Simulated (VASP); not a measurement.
# InSe (R3m) in VASP: a series of runs

Aim: see how the results for InSe move with the level of theory and the settings. Levels: PBE, LDA, PBEsol. Tasks: single point.

Program: VASP 6.6.1. These are calculated values, not measurements. Logs are shortened: lines on timing, memory, paths and dates and some standing lists are left out, and cuts for length are marked.

**What was measured.**

From “The Interaction of Hydrogen with the van der Waals Crystal γ-InSe”, 2020, pmc:7321205, for a bulk crystal of InSe at 300 K: band gap 1.25 eV.

The runs below are set against these values where they give the same quantity.

**1. The cell of the first run**

Symmetry: R3m, No. 160, trigonal system. Conventional cell: a = 4.000 Å, b = 4.000 Å, c = 25.320 Å, α = 90.00°, β = 90.00°, γ = 120.00°. Within 3.5 Å of In (site symmetry 3m) lie 3 Se at 2.63 Å and 1 In at 2.82 Å. In (site symmetry 3m) has 3 Se at 2.64 Å and 1 In at 2.82 Å within 3.5 Å. Se (site symmetry 3m) has 3 In at 2.63 Å within 3.5 Å. Se (site symmetry 3m) has 3 In at 2.64 Å within 3.5 Å.

**2. Single point, PBE**

File INCAR:

```
ALGO = Normal
EDIFF = 1E-6
ENCUT = 520
GGA = PE
ISIF = 2
ISMEAR = 0
LASPH = T
LCHARG = F
LREAL = F
LWAVE = F
NBANDS = 27
NELM = 100
PREC = Accurate
SIGMA = 0.019000000000000003
```

File KPOINTS:

```
k-points
0
Gamma
  8 8 8
```

File POSCAR:

```
InSe
1.0
    2.0000000000      1.1547005384      8.4400000000
   -2.0000000000      1.1547005384      8.4400000000
    0.0000000000     -2.3094010768      8.4400000000
In Se
2 2
Direct
    0.8886000000      0.8886000000      0.8886000000
    0.0000000000      0.0000000000      0.0000000000
    0.1719000000      0.1719000000      0.1719000000
    0.3835000000      0.3835000000      0.3835000000
```

Potentials or basis: VASP PAW PBE potentials, release 64 (In_d, Se).

On the command line:

```console
cat potpaw_PBE.64/In_d/POTCAR potpaw_PBE.64/Se/POTCAR > POTCAR
mpirun -np 1 vasp_std > vasp.out
```

OUTCAR:

```text
EDIFF = 1E-6
   ENCUT = 520
   GGA = PE
   ISIF = 2
   ISMEAR = 0
   LASPH = T
   LREAL = F
   NELM = 100
   PREC = Accurate

 ion  position               nearest neighbor table
   1  0.889  0.889  0.889-   3 2.63   3 2.63   3 2.63   2 2.82
   2  0.000  0.000  0.000-   4 2.64   4 2.64   4 2.64   1 2.82
   3  0.172  0.172  0.172-   1 2.63   1 2.63   1 2.63
   4  0.383  0.383  0.383-   2 2.64   2 2.64   2 2.64

  LATTYP: Found a trigonal (rhomboedric) cell.
 ALAT       =     8.7502533297
 COS(alpha) =     0.8955162542

  Lattice vectors:

 A1 = (   2.0000000000,   1.1547005384,   8.4400000000)
 A2 = (  -2.0000000000,   1.1547005384,   8.4400000000)
 A3 = (   0.0000000000,  -2.3094010768,   8.4400000000)

Analysis of symmetry for initial positions (statically):
=====================================================================
 Subroutine PRICEL returns:
 Original cell was already a primitive cell.

 Routine SETGRP: Setting up the symmetry group for a
 trigonal (rhombohedral) supercell.

 Subroutine GETGRP returns: Found  6 space group operations
 (whereof  6 operations were pure point group operations)
 out of a pool of 12 trial point group operations.

The static configuration has the point symmetry C_3v.

Analysis of symmetry for dynamics (positions and initial velocities):
=====================================================================
 Subroutine PRICEL returns:
 Original cell was already a primitive cell.

 Routine SETGRP: Setting up the symmetry group for a
 trigonal (rhombohedral) supercell.

 Subroutine GETGRP returns: Found  6 space group operations
 (whereof  6 operations were pure point group operations)
 out of a pool of 12 trial point group operations.

The dynamic configuration has the point symmetry C_3v.

 Subroutine INISYM returns: Found  6 space group operations
 (whereof  6 operations are pure point group operations),
 and found     1 'primitive' translations

----------------------------------------------------------------------------------------

                                     Primitive cell

  volume of cell :     116.9481

  direct lattice vectors                    reciprocal lattice vectors
     2.000000000  1.154700538  8.440000000     0.250000000  0.144337567  0.039494471
    -2.000000000  1.154700538  8.440000000    -0.250000000  0.144337567  0.039494471
     0.000000000 -2.309401077  8.440000000     0.000000000 -0.288675135  0.039494471

  length of vectors
     8.750253330  8.750253330  8.750253330     0.291364285  0.291364285  0.291364285

  position of ions in fractional coordinates (direct lattice)
     0.888600000  0.888600000  0.888600000
     0.000000000  0.000000000  0.000000000
     0.171900000  0.171900000  0.171900000
     0.383500000  0.383500000  0.383500000

  ion indices of the primitive-cell ions
   primitive index   ion index
                 1           1
                 2           2
                 3           3
                 4           4

----------------------------------------------------------------------------------------

 KPOINTS: k-points

Automatic generation of k-mesh.
 Grid dimensions read from file:
 generate k-points for:    8    8    8

 Generating k-lattice:

  Cartesian coordinates                     Fractional coordinates (reciprocal lattice)
     0.031250000  0.018042196  0.004936809     0.125000000  0.000000000  0.000000000
    -0.031250000  0.018042196  0.004936809     0.000000000  0.125000000  0.000000000
     0.000000000 -0.036084392  0.004936809     0.000000000  0.000000000  0.125000000

  Length of vectors
     0.036420536  0.036420536  0.036420536

  Shift w.r.t. Gamma in fractional coordinates (k-lattice)
     0.000000000  0.000000000  0.000000000

 Subroutine IBZKPT returns following result:
 ===========================================

 Found     65 irreducible k-points:

 Following reciprocal coordinates:
            Coordinates               Weight
  0.000000  0.000000  0.000000      1.000000
  0.125000 -0.000000  0.000000      6.000000
  0.250000 -0.000000  0.000000      6.000000
  0.375000  0.000000  0.000000      6.000000
  0.500000 -0.000000  0.000000      3.000000
  0.125000  0.125000  0.000000      6.000000
[... 16 lines left out ...]
  0.250000  0.125000  0.125000      6.000000
  0.375000  0.125000  0.125000      6.000000
 [... further k-points ...]
   k-points           NKPTS =     65   k-points in BZ     NKDIM =     65   number of bands    NBANDS=     27
   number of dos      NEDOS =    301   number of ions     NIONS =      4
   total plane-waves  NPLWV = 343000
   dimension x,y,z NGX =    70 NGY =   70 NGZ =   70
   dimension x,y,z NGXF=   140 NGYF=  140 NGZF=  140
   ions per type =               2   2
   NGX,Y,Z   is equivalent  to a cutoff of  13.30, 13.30, 13.30 a.u.
   NGXF,Y,Z  is equivalent  to a cutoff of  26.60, 26.60, 26.60 a.u.
 SYSTEM =  unknown system
   PREC   = accura    normal or accurate (medium, high low for compatibility)
   ISTART =      0    job   : 0-new  1-cont  2-samecut
   ICHARG =      2    charge: 1-file 2-atom 10-const
   ISPIN  =      1    spin polarized calculation?
   LNONCOLLINEAR =      F non collinear calculations
   LSORBIT =      F    spin-orbit coupling
   LASPH  =      T    aspherical Exc in radial PAW
   ENCUT  =  520.0 eV  38.22 Ry    6.18 a.u.  16.27 16.27 16.27*2*pi/ulx,y,z
   NELM   =    100;   NELMIN=  2; NELMDL= -5     # of ELM steps
   EDIFF  = 0.1E-05   stopping-criterion for ELM
   LREAL  =      F    real-space projection
   EDIFFG = 0.1E-04   stopping-criterion for IOM
   NSW    =      0    number of steps for IOM
   IBRION =     -1    ionic relax: 0-MD 1-quasi-New 2-CG
   NFREE  =      0    steps in history (QN), initial steepest desc. (CG)
   ISIF   =      2    stress and relaxation
   ISYM   =      2    0-nonsym 1-usesym 2-fastsym
   POTIM  = 0.5000    time-step for ionic-motion
   TEBEG  =    0.0;   TEEND  =   0.0 temperature during run
   PSTRESS=    0.0 pullay stress
   NELECT =      38.0000    total number of electrons
   NUPDOWN=      -1.0000    fix difference up-down
   EMIN   =  10.00;   EMAX   =-10.00  energy-range for DOS
   EFERMI =   0.00;   METHOD = LEGACY
   ISMEAR =     0;   SIGMA  =   0.02  broadening in eV -4-tet -1-fermi 0-gaus
   EFERMI_NEDOS =   21; number of points for ismear=-14 and -15
   IALGO  =     38    algorithm
   IMIX   =      4    mixing-type and parameters
     AMIX     =   0.40;   BMIX     =  1.00
     AMIX_MAG =   1.60;   BMIX_MAG =  1.00
  volume/ion in A,a.u.               =      29.24       197.30
  Fermi-wavevector in a.u.,A,eV,Ry     =   1.125481  2.126852 17.234615  1.266709
  Thomas-Fermi vector in A             =   2.262159
   LORBIT       =      0    0 simple, 1 ext, 2 COOP (PROOUT), +10 PAW based schemes
   GGA     = PE    functional components
   LHFCALC =     F    Hartree Fock is set to
   AEXX    =    0.0000 exact exchange contribution
   IVDW    =     0    specifies the selected vdW correction
   LEPSILON=     F    determine dielectric tensor
   LRPA    =     F    only Hartree local field effects (RPA)
 non-spin polarized calculation
 Gauss-broadening in eV      SIGMA  =   0.02
  energy-cutoff  :      520.00
  volume of cell :      116.95
 maximum number of plane-waves:      3176
 NGX is ok and might be reduce to    70

 number of electron      37.9999998 magnetization

 Free energy of the ion-electron system (eV)
  ---------------------------------------------------
  ext. energy  EPLUGINS =         0.00000000
  ---------------------------------------------------
  free energy    TOTEN  =       -14.13708231 eV

  energy without entropy =      -14.13708231  energy(sigma->0) =      -14.13708231

 E-fermi :   4.2130     XC(G=0):  -8.9043

 val. band max:        4.1046809659   @ k =   0.5000   0.5000   0.5000
 cond. band min:       4.5337118401   @ k =   0.5000   0.5000   0.5000
 fundamental gap:      0.4290308742
 Fermi energy:         4.2129643557

 k-point     1 :       0.0000    0.0000    0.0000
  band No.  band energies     occupation
      1     -10.6757      2.00000
      2     -10.5075      2.00000
      3     -10.5075      2.00000
      4     -10.4355      2.00000
      5     -10.4355      2.00000
      6     -10.4119      2.00000
[... 19 lines left out ...]
     26       9.5879      0.00000
     27      11.6448      0.00000

 k-point     2 :       0.1250   -0.0000    0.0000
  band No.  band energies     occupation
      1     -10.6821      2.00000
      2     -10.5625      2.00000
      3     -10.5037      2.00000
      4     -10.5029      2.00000
      5     -10.4242      2.00000
      6     -10.4161      2.00000
[... 19 lines left out ...]
     26       9.9370      0.00000
     27      11.2567      0.00000

 k-point     3 :       0.2500   -0.0000    0.0000
  band No.  band energies     occupation
      1     -10.7404      2.00000
      2     -10.6236      2.00000
      3     -10.6099      2.00000
      4     -10.4989      2.00000
      5     -10.4262      2.00000
      6     -10.3971      2.00000
[... 19 lines left out ...]
     26      10.5538      0.00000
     27      10.8295      0.00000

 k-point     4 :       0.3750    0.0000    0.0000
  band No.  band energies     occupation
      1     -10.8177      2.00000
      2     -10.7146      2.00000
      3     -10.6095      2.00000
      4     -10.4984      2.00000
      5     -10.4360      2.00000
      6     -10.3704      2.00000
[... 19 lines left out ...]
     26      10.7123      0.00000
     27      11.3001      0.00000
[... 516 lines left out ...]
      4     -10.4355      2.00000
      5     -10.4355      2.00000
      6     -10.4120      2.00000
[... 19 lines left out ...]
     26       9.6071      0.00000
     27      11.7118      0.00000

 k-point    23 :       0.2500    0.1250    0.1250
  band No.  band energies     occupation
      1     -10.6817      2.00000
      2     -10.5613      2.00000
      3     -10.5048      2.00000
      4     -10.5037      2.00000
      5     -10.4242      2.00000
      6     -10.4161      2.00000
[... 19 lines left out ...]
     26      10.0053      0.00000
     27      11.2924      0.00000

 k-point    24 :       0.3750    0.1250    0.1250
  band No.  band energies     occupation
      1     -10.7379      2.00000
      2     -10.6279      2.00000
      3     -10.6083      2.00000
      4     -10.4989      2.00000
      5     -10.4262      2.00000
      6     -10.3970      2.00000
[... 19 lines left out ...]
     26      10.5710      0.00000
     27      11.0128      0.00000

 [... further k-points ...]

------------------------ aborting loop because EDIFF is reached ----------------------------------------

  FORCE on cell =-STRESS in cart. coord.  units (eV):
  Direction    XX          YY          ZZ          XY          YZ          ZX
  --------------------------------------------------------------------------------------
  -------------------------------------------------------------------------------------
  Total        2.3266711      2.3266711      1.4488916     -0.0000000      0.0000000      0.0000000
  in kB       31.8751701     31.8751701     19.8496751     -0.0000000      0.0000000      0.0000000
  external PRESSURE =      27.8666718 kB  Pullay stress =       0.0000000 kB

 VOLUME and BASIS-vectors are now :
 -----------------------------------------------------------------------------
  energy-cutoff  :      520.00
  volume of cell :      116.95
      direct lattice vectors                 reciprocal lattice vectors
     2.000000000  1.154700538  8.440000000     0.250000000  0.144337567  0.039494471
    -2.000000000  1.154700538  8.440000000    -0.250000000  0.144337567  0.039494471
     0.000000000 -2.309401077  8.440000000     0.000000000 -0.288675135  0.039494471

 POSITION                                       TOTAL-FORCE (eV/Angst)
 -----------------------------------------------------------------------------------
      0.00000      0.00000     22.49935         0.000000     -0.000000      0.380775
      0.00000      0.00000      0.00000         0.000000      0.000000     -0.365020
      0.00000      0.00000      4.35251         0.000000      0.000000     -0.273797
      0.00000      0.00000      9.71022         0.000000      0.000000      0.258042
 -----------------------------------------------------------------------------------
    total drift:                               -0.000000      0.000000      0.000315

  FREE ENERGIE OF THE ION-ELECTRON SYSTEM (eV)
  ---------------------------------------------------
  free  energy   TOTEN  =       -14.1370823143 eV

  energy  without entropy=      -14.1370823143  energy(sigma->0) =      -14.13708231
```

It took 9.5 min on 1 thread of Intel Xeon 6975P-C (Granite Rapids), shared host; peak memory 0.74 GiB.

What came out:

| Quantity | Value |
| --- | --- |
| Free energy | -14.1371 eV |
| Pressure | 2.8 GPa |
| Largest force | 0.381 eV/Å |
| Band gap on the k mesh | 0.43 eV |

Forces in eV/Å, atoms in the order of the input:
```
In   0.000  0.000  0.381
In   0.000  0.000 -0.365
Se   0.000  0.000 -0.274
Se   0.000  0.000  0.258
```

Caveat: spin-orbit coupling is left out, which moves the levels of the heavy elements. PBE gaps usually lie below the measured ones, often by a third to a half.

**3. Single point, PBE**

File INCAR:

```
SYSTEM = InSe
PREC = Accurate
ENCUT = 520
EDIFF = 1E-6
ISMEAR = 0
SIGMA = 0.02
LREAL = .FALSE.
LASPH = .TRUE.
NELM = 80
ALGO = Normal
ISIF = 2
LWAVE = .FALSE.
LCHARG = .FALSE.
GGA = PE
NBANDS = 27
```

File KPOINTS:

```
regular mesh
0
G
  8 8 8
  0 0 0
```

POSCAR is that of step 2.

Potentials or basis: VASP PAW PBE potentials, release 64 (In_d, Se).

On the command line:

```console
cat potpaw_PBE.64/In_d/POTCAR potpaw_PBE.64/Se/POTCAR > POTCAR
mpirun -np 1 vasp_std > vasp.out
```

It took 10 min on 1 thread of Intel Xeon 6975P-C (Granite Rapids), shared host; peak memory 0.74 GiB.

The run converged. Its results:

| Quantity | Value |
| --- | --- |
| Free energy | -14.1371 eV |
| Pressure | 2.8 GPa |
| Largest force | 0.381 eV/Å |
| Band gap on the k mesh | 0.43 eV |

Forces in eV/Å, atoms in the order of the input:
```
In   0.000  0.000  0.381
In   0.000  0.000 -0.365
Se   0.000  0.000 -0.274
Se   0.000  0.000  0.258
```

Stress tensor (GPa, compression positive):
```
3.19 0.00 0.00
0.00 3.19 0.00
0.00 0.00 1.98
```

Levels at points of the mesh, in eV from the valence-band top:
| k point | band 16 | band 17 | band 18 | band 19 | band 20 | band 21 | band 22 | band 23 |
| --- | --- | --- | --- | --- | --- | --- | --- | --- |
| (0.00, 0.00, 0.00) | -1.31 | -1.31 | -1.22 | -1.22 | 1.68 | 2.10 | 4.40 | 4.40 |
| (0.50, 0.00, 0.00) | -2.38 | -2.34 | -2.24 | -1.67 | 1.21 | 1.96 | 3.64 | 3.98 |
| (0.50, 0.50, 0.00) | -2.66 | -2.50 | -2.06 | -1.50 | 1.18 | 1.97 | 3.29 | 3.61 |
| (0.50, 0.50, 0.50) | -1.38 | -1.14 | -1.14 | 0.00 | 0.43 | 2.15 | 4.31 | 4.31 |

Caveat: spin-orbit coupling is left out, which moves the levels of the heavy elements. A k mesh can miss the band edges.

**4. Single point, LDA**

This run uses another cell than the first one, of 27.80 Å³/atom.

File INCAR:

```
SYSTEM = InSe
PREC = Accurate
ENCUT = 520
EDIFF = 1E-6
ISMEAR = -1
SIGMA = 0.05
LREAL = .FALSE.
LASPH = .TRUE.
NELM = 60
ALGO = Normal
ISIF = 2
LWAVE = .FALSE.
LCHARG = .TRUE.
GGA = CA
LELF = .TRUE.
LVHAR = .TRUE.
NBANDS = 27
```

File KPOINTS:

```
Automatic mesh
0
G
  8 8 8
  0 0 0
```

File POSCAR:

```
InSe
1.0
    1.9868210656      1.1470916771      8.1322605277
   -1.9868210656      1.1470916771      8.1322605277
    0.0000000000     -2.2941833541      8.1322605277
In Se
2 2
Direct
    0.8881120423      0.8881120423      0.8881120423
    0.0005204064      0.0005204064      0.0005204064
    0.1695593795      0.1695593795      0.1695593795
    0.3858081718      0.3858081718      0.3858081718
```

Potentials or basis: VASP PAW LDA potentials, release 64 (In_d, Se).

On the command line:

```console
cat potpaw_LDA.64/In_d/POTCAR potpaw_LDA.64/Se/POTCAR > POTCAR
mpirun -np 1 vasp_std > vasp.out
```

Wall time 13 min (1 thread of Intel Xeon Platinum 8259CL at 2.50GHz (Skylake/Cascade Lake), shared host); peak memory 0.5 GiB.

It converged, with:

```yaml
Free_energy: -16.6705 eV
Pressure: 0.2 GPa
Largest_force: 0.029 eV/Å
Band_gap_on_the_k_mesh: 0.21 eV
```

Forces on the atoms (eV/Å):
```
In   0.000  0.000  0.014
In   0.000  0.000 -0.014
Se   0.000  0.000 -0.029
Se   0.000  0.000  0.028
```

Levels at points of the mesh, in eV from the valence-band top:
| k point | band 15 | band 16 | band 17 | band 18 | band 19 | band 20 | band 21 | band 22 | band 23 | band 24 |
| --- | --- | --- | --- | --- | --- | --- | --- | --- | --- | --- |
| (0.00, 0.00, 0.00) | -1.81 | -1.47 | -1.47 | -1.31 | -1.31 | 1.70 | 1.92 | 4.18 | 4.18 | 5.02 |
| (0.50, 0.00, 0.00) | -3.77 | -2.66 | -2.57 | -2.36 | -1.81 | 0.91 | 1.90 | 3.56 | 3.89 | 4.67 |
| (0.50, 0.50, 0.00) | -3.49 | -2.90 | -2.75 | -2.14 | -1.66 | 0.92 | 1.88 | 3.13 | 3.34 | 4.11 |
| (0.50, 0.50, 0.50) | -1.55 | -1.55 | -1.22 | -1.22 | 0.00 | 0.21 | 1.97 | 4.06 | 4.06 | 5.48 |

Caveat: spin-orbit coupling is left out, which moves the levels of the heavy elements.

[end of part 1 of 2]
